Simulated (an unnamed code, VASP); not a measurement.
**One calculation of SnO2, two programs**

```xyz
3
Lattice="3.1889 0.0000 0.0000 -1.5945 2.7617 0.0000 0.0000 0.0000 28.5337" Properties=species:S:1:pos:R:3 pbc="T T T"
Sn    0.0000    0.0000    9.0000
O     0.0000    1.8411    9.9912
O     1.5945    0.9206    8.0088
```

Alike in both runs: task single point; functional PBE; k mesh 12 × 12 × 1; non-collinear spin, spin-orbit coupling.

|  | VASP | unnamed code |
| --- | --- | --- |
| version | VASP 6.6.1 | unnamed code |
| potentials or method | VASP PAW PBE potentials, release 64 (Sn_d, O) | plane waves, PAW |
| plane-wave cutoff (eV) | 520 | 420 |
| occupations | gaussian, width 0.01 eV | fixed |
| valence electrons in the cell | 26 | 26 |

The unnamed code gave:

- rms of the force components (eV/Å): 0.253
- net moment per atom (μB): 0.00

Q: Which values does VASP return?

A: rms of the force components (eV/Å): 0.280; net moment per atom (μB): 0.00.

Atom by atom the forces differ by 0.026 eV/Å (rms over components). The unnamed code's warnings: xc potential rough in thin density.
